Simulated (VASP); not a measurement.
Here is a VASP 6.6.1 calculation.

INCAR

```
SYSTEM = AlSi16C16
ALGO     = Normal         ! electronic algorithm
EDIFF    = 1E-6           ! SCF threshold, eV
ENCUT    = 520            ! plane-wave cutoff, eV
GGA      = PE             ! functional
GGA_COMPAT= .False.      
ISIF     = 2              ! what is computed and relaxed
ISMEAR   = -1             ! smearing method
LASPH    = .True.         ! aspherical terms in the spheres
LCHARG   = .False.        ! write CHGCAR
LREAL    = Auto         
LWAVE    = .False.        ! write WAVECAR
NBANDS   = 88             ! bands
NELECT   = 130.0        
NELM     = 120            ! most SCF steps
PREC     = Accurate       ! precision mode
SIGMA    = 0.01           ! smearing width, eV
```

Contents of KPOINTS:

```
Automatic mesh
0
Gamma
  1 1 1
  0.25 0.25 0.25
```

The input POSCAR:

```
AlSi16C16
1.0
    6.1879230300      0.0000000600      0.0000000000
   -3.0939615600      5.3588985100      0.0000000000
    0.0000000000      0.0000000000     10.1287833600
Si C Al
16 16 1
Direct
    0.3355147963      0.1658086971      0.9433346198
    0.1658498584      0.3315574995      0.4342849327
    0.0189497260      0.0124928656      0.6756457076
    0.0023649146     -0.0008626773      0.1913150801
    0.3215025939      0.6604721052      0.9516520057
    0.1655071639      0.8291517337      0.4354351202
   -0.0049490898      0.5014830931      0.6821004808
    0.0006219385      0.4989876175      0.1953477461
    0.8407226093      0.1738062305      0.9509609059
    0.6680625346      0.3316827062      0.4356011816
    0.4871765438      0.0132432011      0.6768110993
    0.4997806844     -0.0001171939      0.1908600403
    0.8384772808      0.6616701068      0.9498287858
    0.6661577526      0.8318810203      0.4364510369
    0.4872165568      0.4793080082      0.6752039961
    0.5007001192      0.4989208071      0.1910467359
    0.3305629731      0.1689666222      0.7541482258
    0.1678147147      0.3337392911      0.2511476364
    0.0018633377     -0.0023529089      0.4960535556
    0.0083238290      0.0012357016      0.0076167095
    0.3208111923      0.6671779609      0.7537279384
    0.1663864811      0.8331809199      0.2522404626
    0.0009438296      0.4957412414      0.4984719112
   -0.0011393455      0.4983671542      0.0126430782
    0.8351178023      0.1769313131      0.7532676659
    0.6663573673      0.3331858136      0.2517857189
    0.4996859118     -0.0022605448      0.4970657206
    0.4999411380      0.0023818272      0.0054202956
    0.8329568251      0.6644247775      0.7520801590
    0.6664512476      0.8339512218      0.2512301734
    0.4997609446      0.4960136799      0.4955589256
    0.4966515236      0.4956219949      0.0059789017
   -0.3371650674     -0.1666741735      0.8115276739
```

Potentials or basis: VASP PAW PBE potentials, release 64 (Si, C, Al).

The run is started by

```console
$ cat potpaw_PBE.64/Si/POTCAR potpaw_PBE.64/C/POTCAR potpaw_PBE.64/Al/POTCAR > POTCAR
$ mpirun -np 1 vasp_std > vasp.out
```

Predict the largest force.

0.361 eV/Å.

Forces on the atoms (eV/Å):
```
Si  -0.160  0.153  0.004
Si   0.120 -0.041  0.038
Si  -0.012 -0.022  0.069
Si  -0.192  0.143  0.081
Si  -0.010  0.078 -0.092
Si   0.142 -0.054  0.021
Si   0.221 -0.028  0.007
Si  -0.172  0.060 -0.022
Si  -0.060  0.105  0.034
Si   0.087 -0.048 -0.104
Si   0.021 -0.011 -0.111
Si  -0.101  0.100 -0.036
Si  -0.144  0.032  0.033
Si   0.124 -0.063  0.009
Si  -0.083  0.078  0.046
Si  -0.090  0.055 -0.044
C    0.019 -0.056 -0.005
C    0.066 -0.188  0.055
C   -0.178  0.113 -0.005
C   -0.076 -0.022 -0.218
C    0.185 -0.211 -0.030
C    0.220 -0.094 -0.057
C   -0.271  0.238  0.012
C   -0.039 -0.031  0.019
C    0.090 -0.099 -0.007
C    0.120 -0.098  0.014
C   -0.187  0.105  0.010
C   -0.054 -0.081  0.209
C    0.251 -0.067  0.008
C    0.187 -0.087  0.002
C   -0.148  0.100  0.077
C    0.214 -0.094  0.003
Al  -0.092  0.034 -0.023
```

Caveat: the k points lie up to 0.59 Å⁻¹ apart; the cell carries a net charge on a neutralising background, which shifts energy and pressure.

Time and hardware: the PBE single point behind this (33 atoms in its input) needed 5.6 min of wall time on one MPI rank of Intel Xeon 8481C. The host was shared with other jobs, which can slow a run.
